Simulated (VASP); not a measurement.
# CoSi (NiAs type) (P6_3/mmc) in VASP: relaxation of cell and atoms with PBE

Aim: the relaxation of cell and atoms of CoSi (NiAs type) with PBE.

All numbers are computed with VASP 6.6.1; they aren't measurements. Logs are shortened: lines on timing, memory, paths and dates and some standing lists are left out, and cuts for length are marked.

### 1 The cell of the first run

The structure is hexagonal, space group P6_3/mmc (No. 194). Conventional cell: a = 3.089 Å, b = 3.089 Å, c = 4.788 Å, α = 90.00°, β = 90.00°, γ = 120.00°. Co (site symmetry -3m) has 6 Si at 2.15 Å and 2 Co at 2.39 Å within 2.8 Å. Si (site symmetry -6m2) has 6 Co at 2.15 Å within 2.8 Å.

### 2 Relaxation of cell and atoms, PBE, target pressure 68 GPa, at which the enthalpy is minimised

The input, INCAR:

```
SYSTEM = CoSi
ALGO     = Normal         ! electronic algorithm
EDIFF    = 1E-6           ! SCF threshold, eV
EDIFFG   = -0.005         ! ionic threshold
ENCUT    = 600            ! plane-wave cutoff, eV
GGA      = PE             ! functional
IBRION   = 2              ! ionic algorithm
ISIF     = 3              ! what is computed and relaxed
ISMEAR   = -1             ! smearing method
LASPH    = .True.         ! aspherical terms in the spheres
LCHARG   = .False.        ! write CHGCAR
LREAL    = .False.        ! projectors in reciprocal space
LWAVE    = .False.        ! write WAVECAR
NELM     = 60             ! most SCF steps
NSW      = 60             ! ionic steps
PREC     = Accurate       ! precision mode
PSTRESS  = 680.0        
SIGMA    = 0.08           ! smearing width, eV
```

The input, KPOINTS:

```
k-points
0
Gamma
  12 12 7
  0 0 0
```

The input, POSCAR:

```
CoSi
1.0
    3.0888161459      0.0000000000      0.0000000000
   -1.5444080730      2.6749932500      0.0000000000
    0.0000000000      0.0000000000      4.7876650262
Co Si
2 2
Direct
    0.0000000000      0.0000000000      0.0000000000
    0.0000000000      0.0000000000      0.5000000000
    0.3333333333      0.6666666667      0.2500000000
    0.6666666667      0.3333333333      0.7500000000
```

Potentials or basis: VASP PAW PBE potentials, release 64 (Co, Si).

Launch:

```
$ cat potpaw_PBE.64/Co/POTCAR potpaw_PBE.64/Si/POTCAR > POTCAR
$ mpirun -np 1 vasp_std > vasp.out
```

OUTCAR:

```text
SYSTEM = CoSi
   EDIFF = 1E-6
   EDIFFG = -0.005
   ENCUT = 600
   GGA = PE
   IBRION = 2
   ISIF = 3
   ISMEAR = -1
   LASPH = .True.
   LREAL = .False.
   NELM = 60
   NSW = 60
   PREC = Accurate
   PSTRESS = 680.0

 ion  position               nearest neighbor table
   1  0.000  0.000  0.000-   3 2.15   4 2.15   4 2.15   3 2.15   4 2.15   3 2.15   2 2.39   2 2.39

   2  0.000  0.000  0.500-   3 2.15   4 2.15   4 2.15   3 2.15   4 2.15   3 2.15   1 2.39   1 2.39

   3  0.333  0.667  0.250-   1 2.15   2 2.15   1 2.15   2 2.15   1 2.15   2 2.15   4 2.99   4 2.99
                             4 2.99   4 2.99   4 2.99   4 2.99
   4  0.667  0.333  0.750-   1 2.15   2 2.15   1 2.15   2 2.15   1 2.15   2 2.15   3 2.99   3 2.99
                             3 2.99   3 2.99   3 2.99   3 2.99

  LATTYP: Found a hexagonal cell.
 ALAT       =     3.0888161459
 C/A-ratio  =     1.5500000000

  Lattice vectors:

 A1 = (   3.0888161459,   0.0000000000,   0.0000000000)
 A2 = (  -1.5444080730,   2.6749932500,   0.0000000000)
 A3 = (   0.0000000000,   0.0000000000,   4.7876650262)

Analysis of symmetry for initial positions (statically):
=====================================================================
 Subroutine PRICEL returns:
 Original cell was already a primitive cell.

 Routine SETGRP: Setting up the symmetry group for a
 hexagonal supercell.

 Subroutine GETGRP returns: Found 24 space group operations
 (whereof 12 operations were pure point group operations)
 out of a pool of 24 trial point group operations.

The static configuration has the point symmetry D_3d.
 The point group associated with its full space group is D_6h.

Analysis of symmetry for dynamics (positions and initial velocities):
=====================================================================
 Subroutine PRICEL returns:
 Original cell was already a primitive cell.

 Routine SETGRP: Setting up the symmetry group for a
 hexagonal supercell.

 Subroutine GETGRP returns: Found 24 space group operations
 (whereof 12 operations were pure point group operations)
 out of a pool of 24 trial point group operations.

The dynamic configuration has the point symmetry D_3d.
 The point group associated with its full space group is D_6h.

 Subroutine INISYM returns: Found 24 space group operations
 (whereof 12 operations are pure point group operations),
 and found     1 'primitive' translations

----------------------------------------------------------------------------------------

                                     Primitive cell

  volume of cell :      39.5584

  direct lattice vectors                    reciprocal lattice vectors
     3.088816146  0.000000000  0.000000000     0.323748631  0.186916360  0.000000000
    -1.544408073  2.674993250  0.000000000     0.000000000  0.373832719  0.000000000
     0.000000000  0.000000000  4.787665026     0.000000000  0.000000000  0.208870085

  length of vectors
     3.088816146  3.088816146  4.787665026     0.373832719  0.373832719  0.208870085

  position of ions in fractional coordinates (direct lattice)
     0.000000000  0.000000000  0.000000000
     0.000000000  0.000000000  0.500000000
     0.333333333  0.666666667  0.250000000
     0.666666667  0.333333333  0.750000000

  ion indices of the primitive-cell ions
   primitive index   ion index
                 1           1
                 2           2
                 3           3
                 4           4

----------------------------------------------------------------------------------------

 KPOINTS: k-points

Automatic generation of k-mesh.
 Grid dimensions read from file:
 generate k-points for:   12   12    7

 Generating k-lattice:

  Cartesian coordinates                     Fractional coordinates (reciprocal lattice)
     0.026979053  0.015576363  0.000000000     0.083333333  0.000000000  0.000000000
     0.000000000  0.031152727  0.000000000     0.000000000  0.083333333  0.000000000
     0.000000000  0.000000000  0.029838584     0.000000000  0.000000000  0.142857143

  Length of vectors
     0.031152727  0.031152727  0.029838584

  Shift w.r.t. Gamma in fractional coordinates (k-lattice)
     0.000000000  0.000000000  0.000000000

 Subroutine IBZKPT returns following result:
 ===========================================

 Found     76 irreducible k-points:

 Following reciprocal coordinates:
            Coordinates               Weight
  0.000000  0.000000  0.000000      1.000000
  0.083333  0.000000  0.000000      6.000000
  0.166667 -0.000000  0.000000      6.000000
  0.250000  0.000000  0.000000      6.000000
  0.333333  0.000000  0.000000      6.000000
  0.416667  0.000000  0.000000      6.000000
[... 16 lines left out ...]
  0.250000  0.000000  0.142857     12.000000
  0.333333  0.000000  0.142857     12.000000
 [... further k-points ...]
   k-points           NKPTS =     76   k-points in BZ     NKDIM =     76   number of bands    NBANDS=     17
   number of dos      NEDOS =    301   number of ions     NIONS =      4
   total plane-waves  NPLWV =  31360
   dimension x,y,z NGX =    28 NGY =   28 NGZ =   40
   dimension x,y,z NGXF=    56 NGYF=   56 NGZF=   80
   ions per type =               2   2
   NGX,Y,Z   is equivalent  to a cutoff of  15.07, 15.07, 13.89 a.u.
   NGXF,Y,Z  is equivalent  to a cutoff of  30.14, 30.14, 27.78 a.u.
 SYSTEM =  CoSi
   PREC   = accura    normal or accurate (medium, high low for compatibility)
   ISTART =      0    job   : 0-new  1-cont  2-samecut
   ICHARG =      2    charge: 1-file 2-atom 10-const
   ISPIN  =      1    spin polarized calculation?
   LNONCOLLINEAR =      F non collinear calculations
   LSORBIT =      F    spin-orbit coupling
   LASPH  =      T    aspherical Exc in radial PAW
   ENCUT  =  600.0 eV  44.10 Ry    6.64 a.u.   6.17  6.17  9.56*2*pi/ulx,y,z
   NELM   =     60;   NELMIN=  2; NELMDL= -5     # of ELM steps
   EDIFF  = 0.1E-05   stopping-criterion for ELM
   LREAL  =      F    real-space projection
   EDIFFG = -.5E-02   stopping-criterion for IOM
   NSW    =     60    number of steps for IOM
   IBRION =      2    ionic relax: 0-MD 1-quasi-New 2-CG
   NFREE  =      1    steps in history (QN), initial steepest desc. (CG)
   ISIF   =      3    stress and relaxation
   ISYM   =      2    0-nonsym 1-usesym 2-fastsym
   POTIM  = 0.5000    time-step for ionic-motion
   TEBEG  =    0.0;   TEEND  =   0.0 temperature during run
   PSTRESS=  680.0 pullay stress
   NELECT =      26.0000    total number of electrons
   NUPDOWN=      -1.0000    fix difference up-down
   EMIN   =  10.00;   EMAX   =-10.00  energy-range for DOS
   EFERMI =   0.00;   METHOD = LEGACY
   ISMEAR =    -1;   SIGMA  =   0.08  broadening in eV -4-tet -1-fermi 0-gaus
   EFERMI_NEDOS =   21; number of points for ismear=-14 and -15
   IALGO  =     38    algorithm
   IMIX   =      4    mixing-type and parameters
     AMIX     =   0.40;   BMIX     =  1.00
     AMIX_MAG =   1.60;   BMIX_MAG =  1.00
  volume/ion in A,a.u.               =       9.89        66.74
  Fermi-wavevector in a.u.,A,eV,Ry     =   1.423376  2.689791 27.565411  2.026001
  Thomas-Fermi vector in A             =   2.543981
   LORBIT       =      0    0 simple, 1 ext, 2 COOP (PROOUT), +10 PAW based schemes
   GGA     = PE    functional components
   LHFCALC =     F    Hartree Fock is set to
   AEXX    =    0.0000 exact exchange contribution
   IVDW    =     0    specifies the selected vdW correction
   LEPSILON=     F    determine dielectric tensor
   LRPA    =     F    only Hartree local field effects (RPA)
 conjugate gradient relaxation of ions
 non-spin polarized calculation
  energy-cutoff  :      600.00
  volume of cell :       39.56
 maximum number of plane-waves:      1345
 NGX is ok and might be reduce to    28
   NGX = 13   NGY = 13   NGZ = 19

--------------------------------------- Ionic step        1  -------------------------------------------

 number of electron      25.9999998 magnetization

 Free energy of the ion-electron system (eV)
  ---------------------------------------------------
  ext. energy  EPLUGINS =         0.00000000
  ---------------------------------------------------
  free energy    TOTEN  =       -24.70919593 eV

  energy without entropy =      -24.67614447  energy(sigma->0) =      -24.69267020

------------------------ aborting loop because EDIFF is reached ----------------------------------------

  FORCE on cell =-STRESS in cart. coord.  units (eV):
  Direction    XX          YY          ZZ          XY          YZ          ZX
  --------------------------------------------------------------------------------------
  -------------------------------------------------------------------------------------
  Total       16.3193791     16.3193791     16.7436551     -0.0000000      0.0000000      0.0000000
  in kB      660.9608076    660.9608076    678.1446597     -0.0000000      0.0000000      0.0000000
  external PRESSURE =     -13.3112417 kB  Pullay stress =     680.0000000 kB
[... 265 lines left out ...]
  enthalpy is  TOTEN    =        -7.9216698420 eV   P V=       16.7258099084

--------------------------------------- Ionic step        8  -------------------------------------------

 number of electron      26.0000003 magnetization

 Free energy of the ion-electron system (eV)
  ---------------------------------------------------
  ext. energy  EPLUGINS =         0.00000000
  ---------------------------------------------------
  free energy    TOTEN  =       -24.64481225 eV

  energy without entropy =      -24.61154129  energy(sigma->0) =      -24.62817677

 E-fermi :  13.4684     XC(G=0): -13.2754

 val. band max:       13.4333318631   @ k =   0.5000   0.0000   0.0000
 cond. band min:      13.5054808483   @ k =   0.2500   0.0833   0.0000
 fundamental gap:      0.0721489852
 Fermi energy:        13.4684266462

 k-point     1 :       0.0000    0.0000    0.0000
  band No.  band energies     occupation
      1      -0.5269      2.00000
      2       5.2234      2.00000
      3       5.6179      2.00000
      4       9.1761      2.00000
      5       9.2092      2.00000
      6       9.2092      2.00000
[... 9 lines left out ...]
     16      20.2992      0.00000
     17      20.9760      0.00000
[... 443 lines left out ...]
      1       1.8785      2.00000
      2       5.2044      2.00000
      3       7.3226      2.00000
      4       8.0667      2.00000
      5       9.1800      2.00000
      6       9.2586      2.00000
[... 9 lines left out ...]
     16      17.4381      0.00000
     17      19.2209      0.00000

 [... further k-points ...]
[... 5 lines left out ...]
  --------------------------------------------------------------------------------------
  -------------------------------------------------------------------------------------
  Total       16.7171366     16.7171366     16.7155982     -0.0000000     -0.0000000      0.0000000
  in kB      679.7558252    679.7558253    679.6932692     -0.0000000     -0.0000000      0.0000000
  external PRESSURE =      -0.2650267 kB  Pullay stress =     680.0000000 kB
[... 19 lines left out ...]
  FREE ENERGIE OF THE ION-ELECTRON SYSTEM (eV)
  ---------------------------------------------------
  free  energy   TOTEN  =       -24.6448122484 eV

  energy  without entropy=      -24.6115412936  energy(sigma->0) =      -24.62817677

  enthalpy is  TOTEN    =        -7.9216706623 eV   P V=       16.7231415861

 reached required accuracy - stopping structural energy minimisation
```

It took 5.4 min on 1 thread of Intel Xeon Platinum 8175M at 2.50GHz (Skylake/Cascade Lake), shared host; peak memory 0.22 GiB.

What came out:

- Free energy: -24.6448 eV
- Relaxed volume: 9.85 Å³/atom
- Relaxed cell: a = 3.076 Å, b = 3.076 Å, c = 4.810 Å, α = 90.00°, β = 90.00°, γ = 120.00°
- Space group after relaxing (to 0.1 Å): P6_3/mmc (No. 194)
- Energy change on relaxing (the run minimises the enthalpy): +16.1 meV/atom
- Ionic steps: 8
- Pressure after relaxing: 68.0 GPa
- Band gap on the k mesh: zero (bands 13 and 14 overlap by 3.32 eV)

The path:
| step | energy change (eV) | largest force (eV/Å) | pressure (GPa) | volume (Å³) |
| --- | --- | --- | --- | --- |
| 1 | 0.0000 | 0.0000 | 66.67 | 39.56 |
| 2 | 0.2011 | 0.0000 | 71.86 | 39.09 |
| 3 | 0.0731 | 0.0000 | 68.49 | 39.38 |
| 4 | 0.0682 | 0.0000 | 68.09 | 39.39 |
| 5 | 0.0671 | 0.0000 | 68.10 | 39.40 |
| 6 | 0.0529 | 0.0000 | 67.82 | 39.43 |
| 7 | 0.0617 | 0.0000 | 67.89 | 39.41 |
| 8 | 0.0644 | 0.0000 | 67.97 | 39.40 |

Final structure:
```
CELL_PARAMETERS angstrom
3.07553 0.00000 0.00000
-1.53776 2.66348 0.00000
0.00000 0.00000 4.81006
ATOMIC_POSITIONS crystal
Co 0.00000 0.00000 0.00000
Co 0.00000 0.00000 0.50000
Si 0.33333 0.66667 0.25000
Si 0.66667 0.33333 0.75000
```

Caveat: the cell is relaxed towards a set pressure, so the run minimises the enthalpy, not the energy; the run has no spin polarisation. Spin polarisation is off, so any magnetic state and its effect on volume and gap are missing.
